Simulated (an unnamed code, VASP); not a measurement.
**One calculation of BeTe, two programs**

File INCAR:

```
PREC     = Accurate       # precision mode
ENCUT    = 600            # plane-wave cutoff, eV
EDIFF    = 1E-6           # SCF threshold, eV
ISMEAR   = 0              # smearing method
SIGMA    = 0.1            # smearing width, eV
LREAL    = F              # projectors in reciprocal space
LASPH    = T              # aspherical terms in the spheres
NELM     = 120            # most SCF steps
ALGO     = Normal         # electronic algorithm
ISIF     = 2              # what is computed and relaxed
LWAVE    = F              # write WAVECAR
LCHARG   = F              # write CHGCAR
NBANDS   = 11             # bands
GGA_COMPAT= F
```

KPOINTS

```
Automatic mesh
0
Gamma
  6 6 6
```

POSCAR

```
BeTe
1.0
    0.0000000000      2.8100000000      2.8100000000
    2.8100000000      0.0000000000      2.8100000000
    2.8100000000      2.8100000000      0.0000000000
Be Te
1 1
Direct
    0.0000000000      0.0000000000      0.0000000000
    0.2500000000      0.2500000000      0.2500000000
```

Input for the unnamed code:

```yaml
crystal:
  lattice:
    - [0.0, 2.81, 2.81]
    - [2.81, 0.0, 2.81]
    - [2.81, 2.81, 0.0]
  atoms:
    - { symbol: Be, position: [0.0, 0.0, 0.0] }
    - { symbol: Te, position: [0.25, 0.25, 0.25] }
basis:
  ecutwfc: 420
kpoints:
  mp_grid: { grid: [6, 6, 6] }
hamiltonian:
  xc: lda
  pseudopotentials: { kind: paw, paw: { folder: soft_1 } }
scf:
  occupations: { method: gaussian, width: 0.1 }
output:
  forces: true
  stress: true
  eigenvalues: true
```

Alike in both runs: task single point; functional LDA; k mesh 6 × 6 × 6; occupations gaussian, width 0.1 eV; no spin polarisation.

```csv
,VASP,unnamed code
version,VASP 6.6.1,unnamed code
potentials or method,"VASP PAW LDA potentials, release 64 (Be, Te), cutoff 600 eV","scalar-relativistic, plane waves, PAW"
valence electrons in the cell,8,18
```

|  | VASP | unnamed code | unnamed code less VASP |
| --- | --- | --- | --- |
| gap on the k mesh at the Fermi level (eV) | 1.85 | 1.87 | +0.018 |
| least direct gap on the mesh (eV) | 3.58 | 3.61 | +0.035 |
| pressure (GPa) | -1.8 | -2.0 | -0.24 |

LDA's correlation is that of Perdew and Zunger in VASP and of Perdew and Wang (1992) in the unnamed code. VASP's potentials hold 8 valence electrons a cell and the unnamed code's 18, so a difference there can come from the potentials and not from the codes.

Spin-orbit coupling is off throughout.

How long it took:

- unnamed code: 0.52 s of wall time on 2 threads of an AMD EPYC 7R13 (Zen 3), started by `dft run input.yaml --threads 2 --pin off --max-ram 32768MiB --backend cpu --events-out ev --progress --plain --runs-dir out`.

Each run was timed once on a host shared with other jobs, which can slow it. A run may also have computed things that aren't shown. The unnamed code was a development build.
